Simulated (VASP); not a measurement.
# Co (P6_3/mmc) in VASP: notebook, part 2 of 2

VASP 6.6.1. Earlier steps stand in the parts before.

**6. Single point, r2SCAN**

Contents of POSCAR:

```
Co
1.0
    2.4271453599      0.0000000000      0.0000000000
   -1.2135726799      2.1019695403      0.0000000000
    0.0000000000      0.0000000000      3.9126468420
Co
2
Direct
    0.3333333333      0.6666666667      0.2500000000
    0.6666666667      0.3333333333      0.7500000000
```

Contents of INCAR.step1:

```
  PREC = Accurate
  ENCUT = 520
  ISMEAR = 0
  SIGMA = 0.1
  LREAL = F
  LASPH = T
  NELM = 80
  NBANDS = 16
  GGA = PE
  ALGO = Normal
  EDIFF = 1E-4
  LWAVE = T
  LCHARG = F
```

Contents of INCAR.step2:

```
  PREC = Accurate
  ENCUT = 520
  EDIFF = 1E-7
  ISMEAR = 0
  SIGMA = 0.1
  LREAL = F
  LASPH = T
  NELM = 80
  ALGO = Normal
  ISIF = 2
  LWAVE = F
  LCHARG = T
  METAGGA = R2SCAN
  LMIXTAU = T
  LELF = T
  LVHAR = T
  NBANDS = 16
  ISTART = 1
```

Contents of KPOINTS:

```
Automatic mesh
0
Gamma
  15 15 8
```

Potentials or basis: VASP PAW PBE potentials, release 64 (Co).

On the command line:

```
cat potpaw_PBE.64/Co/POTCAR > POTCAR
cp INCAR.step1 INCAR
mpirun -np 1 vasp_std > vasp.out
cp INCAR.step2 INCAR
mpirun -np 1 vasp_std > vasp.out
```

OUTCAR:

```text
PREC = Accurate
   ENCUT = 520
   EDIFF = 1E-7
   ISMEAR = 0
   LREAL = F
   LASPH = T
   NELM = 80
   ISIF = 2
   METAGGA = R2SCAN
   ISTART = 1

 ion  position               nearest neighbor table
   1  0.333  0.667  0.250-   2 2.41   2 2.41   2 2.41   2 2.41   2 2.41   2 2.41
   2  0.667  0.333  0.750-   1 2.41   1 2.41   1 2.41   1 2.41   1 2.41   1 2.41

  LATTYP: Found a hexagonal cell.
 ALAT       =     2.4271453599
 C/A-ratio  =     1.6120364716

  Lattice vectors:

 A1 = (   2.4271453599,   0.0000000000,   0.0000000000)
 A2 = (  -1.2135726799,   2.1019695403,   0.0000000000)
 A3 = (   0.0000000000,   0.0000000000,   3.9126468420)

Analysis of symmetry for initial positions (statically):
=====================================================================
 Subroutine PRICEL returns:
 Original cell was already a primitive cell.

 Routine SETGRP: Setting up the symmetry group for a
 hexagonal supercell.

 Subroutine GETGRP returns: Found 24 space group operations
 (whereof 12 operations were pure point group operations)
 out of a pool of 24 trial point group operations.

The static configuration has the point symmetry D_3d.
 The point group associated with its full space group is D_6h.

Analysis of symmetry for dynamics (positions and initial velocities):
=====================================================================
 Subroutine PRICEL returns:
 Original cell was already a primitive cell.

 Routine SETGRP: Setting up the symmetry group for a
 hexagonal supercell.

 Subroutine GETGRP returns: Found 24 space group operations
 (whereof 12 operations were pure point group operations)
 out of a pool of 24 trial point group operations.

The dynamic configuration has the point symmetry D_3d.
 The point group associated with its full space group is D_6h.

 Subroutine INISYM returns: Found 24 space group operations
 (whereof 12 operations are pure point group operations),
 and found     1 'primitive' translations

----------------------------------------------------------------------------------------

                                     Primitive cell

  volume of cell :      19.9615

  direct lattice vectors                    reciprocal lattice vectors
     2.427145360  0.000000000  0.000000000     0.412006638  0.237872143  0.000000000
    -1.213572680  2.101969540  0.000000000     0.000000000  0.475744287  0.000000000
     0.000000000  0.000000000  3.912646842     0.000000000  0.000000000  0.255581462

  length of vectors
     2.427145360  2.427145360  3.912646842     0.475744287  0.475744287  0.255581462

  position of ions in fractional coordinates (direct lattice)
     0.333333333  0.666666667  0.250000000
     0.666666667  0.333333333  0.750000000

  ion indices of the primitive-cell ions
   primitive index   ion index
                 1           1
                 2           2

----------------------------------------------------------------------------------------

 KPOINTS: Automatic mesh

Automatic generation of k-mesh.
 Grid dimensions read from file:
 generate k-points for:   15   15    8

 Generating k-lattice:

  Cartesian coordinates                     Fractional coordinates (reciprocal lattice)
     0.027467109  0.015858143  0.000000000     0.066666667  0.000000000  0.000000000
     0.000000000  0.031716286  0.000000000     0.000000000  0.066666667  0.000000000
     0.000000000  0.000000000  0.031947683     0.000000000  0.000000000  0.125000000

  Length of vectors
     0.031716286  0.031716286  0.031947683

  Shift w.r.t. Gamma in fractional coordinates (k-lattice)
     0.000000000  0.000000000  0.000000000

 Subroutine IBZKPT returns following result:
 ===========================================

 Found    135 irreducible k-points:

 Following reciprocal coordinates:
            Coordinates               Weight
  0.000000  0.000000  0.000000      1.000000
  0.066667 -0.000000  0.000000      6.000000
  0.133333 -0.000000  0.000000      6.000000
  0.200000  0.000000  0.000000      6.000000
  0.266667 -0.000000  0.000000      6.000000
  0.333333  0.000000  0.000000      6.000000
[... 16 lines left out ...]
  0.333333  0.200000  0.000000     12.000000
  0.400000  0.200000  0.000000      6.000000
 [... further k-points ...]
   k-points           NKPTS =    135   k-points in BZ     NKDIM =    135   number of bands    NBANDS=     16
   number of dos      NEDOS =    301   number of ions     NIONS =      2
   total plane-waves  NPLWV =   9720
   dimension x,y,z NGX =    18 NGY =   18 NGZ =   30
   dimension x,y,z NGXF=    36 NGYF=   36 NGZF=   60
   ions per type =               2
   NGX,Y,Z   is equivalent  to a cutoff of  12.33, 12.33, 12.75 a.u.
   NGXF,Y,Z  is equivalent  to a cutoff of  24.66, 24.66, 25.49 a.u.
 SYSTEM =  unknown system
   PREC   = accura    normal or accurate (medium, high low for compatibility)
   ISTART =      1    job   : 0-new  1-cont  2-samecut
   ICHARG =      0    charge: 1-file 2-atom 10-const
   ISPIN  =      1    spin polarized calculation?
   LNONCOLLINEAR =      F non collinear calculations
   LSORBIT =      F    spin-orbit coupling
   LASPH  =      T    aspherical Exc in radial PAW
   ENCUT  =  520.0 eV  38.22 Ry    6.18 a.u.   4.51  4.51  7.27*2*pi/ulx,y,z
   NELM   =     80;   NELMIN=  2; NELMDL=  0     # of ELM steps
   EDIFF  = 0.1E-06   stopping-criterion for ELM
   LREAL  =      F    real-space projection
   EDIFFG = 0.1E-05   stopping-criterion for IOM
   NSW    =      0    number of steps for IOM
   IBRION =     -1    ionic relax: 0-MD 1-quasi-New 2-CG
   NFREE  =      0    steps in history (QN), initial steepest desc. (CG)
   ISIF   =      2    stress and relaxation
   ISYM   =      2    0-nonsym 1-usesym 2-fastsym
   POTIM  = 0.5000    time-step for ionic-motion
   TEBEG  =    0.0;   TEEND  =   0.0 temperature during run
   PSTRESS=    0.0 pullay stress
   NELECT =      18.0000    total number of electrons
   NUPDOWN=      -1.0000    fix difference up-down
   EMIN   =  10.00;   EMAX   =-10.00  energy-range for DOS
   EFERMI =   0.00;   METHOD = LEGACY
   ISMEAR =     0;   SIGMA  =   0.10  broadening in eV -4-tet -1-fermi 0-gaus
   EFERMI_NEDOS =   21; number of points for ismear=-14 and -15
   IALGO  =     38    algorithm
   IMIX   =      4    mixing-type and parameters
     AMIX     =   0.40;   BMIX     =  1.00
     AMIX_MAG =   1.60;   BMIX_MAG =  1.00
  volume/ion in A,a.u.               =       9.98        67.35
  Fermi-wavevector in a.u.,A,eV,Ry     =   1.581617  2.988823 34.035150  2.501513
  Thomas-Fermi vector in A             =   2.681665
   LORBIT       =      0    0 simple, 1 ext, 2 COOP (PROOUT), +10 PAW based schemes
   METAGGA = R2SCAN    functional components
   LHFCALC =     F    Hartree Fock is set to
   AEXX    =    0.0000 exact exchange contribution
   IVDW    =     0    specifies the selected vdW correction
   LEPSILON=     F    determine dielectric tensor
   LRPA    =     F    only Hartree local field effects (RPA)
 non-spin polarized calculation
 Gauss-broadening in eV      SIGMA  =   0.10
  energy-cutoff  :      520.00
  volume of cell :       19.96
 maximum number of plane-waves:       556
 NGX is ok and might be reduce to    18
   NGX =  9   NGY =  9   NGZ = 15

 number of electron      17.9999995 magnetization

 Free energy of the ion-electron system (eV)
  ---------------------------------------------------
  ext. energy  EPLUGINS =         0.00000000
  ---------------------------------------------------
  free energy    TOTEN  =       -25.42271868 eV

  energy without entropy =      -25.39613644  energy(sigma->0) =      -25.40942756

 E-fermi :  11.2768     XC(G=0): -15.1899

 val. band max:       11.2759144551   @ k =   0.2000   0.0667   0.3750
 cond. band min:      11.2818304963   @ k =   0.4000   0.2000   0.2500
 fundamental gap:      0.0059160412
 Fermi energy:        11.2768008831

 k-point     1 :       0.0000    0.0000    0.0000
  band No.  band energies     occupation
      1       1.4563      2.00000
      2       5.9745      2.00000
      3       9.2061      2.00000
      4       9.2281      2.00000
      5       9.2282      2.00000
      6       9.6226      2.00000
[... 8 lines left out ...]
     15      38.4415      0.00000
     16      38.6964      0.00000
[... 419 lines left out ...]
 k-point    24 :       0.4000    0.2000    0.0000
  band No.  band energies     occupation
      1       6.9471      2.00000
      2       6.9873      2.00000
      3       7.0486      2.00000
      4       8.0723      2.00000
      5       8.8067      2.00000
      6       9.0549      2.00000
[... 8 lines left out ...]
     15      24.1961      0.00000
     16      26.0029      0.00000

 [... further k-points ...]

------------------------ aborting loop because EDIFF is reached ----------------------------------------

  FORCE on cell =-STRESS in cart. coord.  units (eV):
  Direction    XX          YY          ZZ          XY          YZ          ZX
  --------------------------------------------------------------------------------------
  -------------------------------------------------------------------------------------
  Total       -0.0863669     -0.0863669     -0.0811595     -0.0000000     -0.0000000      0.0000000
  in kB       -6.9321059     -6.9321059     -6.5141401     -0.0000000     -0.0000000      0.0000000
  external PRESSURE =      -6.7927840 kB  Pullay stress =       0.0000000 kB

 VOLUME and BASIS-vectors are now :
 -----------------------------------------------------------------------------
  energy-cutoff  :      520.00
  volume of cell :       19.96
      direct lattice vectors                 reciprocal lattice vectors
     2.427145360  0.000000000  0.000000000     0.412006638  0.237872143  0.000000000
    -1.213572680  2.101969540  0.000000000     0.000000000  0.475744287  0.000000000
     0.000000000  0.000000000  3.912646842     0.000000000  0.000000000  0.255581462

 POSITION                                       TOTAL-FORCE (eV/Angst)
 -----------------------------------------------------------------------------------
     -0.00000      1.40131      0.97816        -0.000000     -0.000000      0.000000
      1.21357      0.70066      2.93449         0.000000      0.000000      0.000000
 -----------------------------------------------------------------------------------
    total drift:                                0.000000     -0.000000     -0.000000

  FREE ENERGIE OF THE ION-ELECTRON SYSTEM (eV)
  ---------------------------------------------------
  free  energy   TOTEN  =       -25.4227186840 eV

  energy  without entropy=      -25.3961364433  energy(sigma->0) =      -25.40942756
```

OUTCAR.step1:

```text
PREC = Accurate
   ENCUT = 520
   ISMEAR = 0
   LREAL = F
   LASPH = T
[... 680 lines left out ...]
 -----------------------------------------------------------------------------------
     -0.00000      1.40131      0.97816        -0.000000      0.000000      0.000000
      1.21357      0.70066      2.93449         0.000000      0.000000      0.000000
 -----------------------------------------------------------------------------------
    total drift:                                0.000000     -0.000000     -0.000000

  FREE ENERGIE OF THE ION-ELECTRON SYSTEM (eV)
  ---------------------------------------------------
  free  energy   TOTEN  =       -13.6386197910 eV

  energy  without entropy=      -13.6117230682  energy(sigma->0) =      -13.62517143
```

Wall time 2.5 min (1 thread of Intel Xeon Platinum 8259CL at 2.50GHz (Skylake/Cascade Lake), shared host); peak memory 0.16 GiB.

Results:

- Free energy: -25.4227 eV
- Pressure: -0.7 GPa
- Band gap on the k mesh: zero (bands 9 and 10 overlap by 1.69 eV)

Levels at points of the mesh, in eV from the Fermi level:
| k point | band 5 | band 6 | band 7 | band 8 | band 9 | band 10 | band 11 | band 12 | band 13 | band 14 |
| --- | --- | --- | --- | --- | --- | --- | --- | --- | --- | --- |
| (0.00, 0.00, 0.00) | -2.05 | -1.65 | -1.65 | -1.25 | -1.25 | -0.17 | 0.09 | 0.09 | 7.92 | 23.55 |
| (0.00, 0.00, 0.50) | -2.14 | -2.14 | -2.14 | -2.14 | -0.27 | -0.27 | -0.27 | -0.27 | 16.90 | 16.90 |

Caveat: the PAW data sets were made with another functional, which shifts forces and pressure a little; the run has no spin polarisation.

**7. Summary**

| smearing | gap on the mesh (eV) | pressure (GPa) |
| --- | --- | --- |
| fermi-dirac 0.1 eV | none | 0.2 |
| gaussian 0.01 eV | none | -0.8 |
| gaussian 0.03 eV | none | -0.8 |
| gaussian 0.1 eV | none | -0.7 |

Alike in all rows: task single point; level r2SCAN; potentials or basis VASP PAW PBE potentials, release 64 (Co); no spin polarisation; cell as given; k mesh 15 × 15 × 8; cutoff (eV) 520.

Caveats: the PAW data sets were made with another functional, which shifts forces and pressure a little; the run has no spin polarisation.

Absolute energies hang on the potentials; compare differences alone.
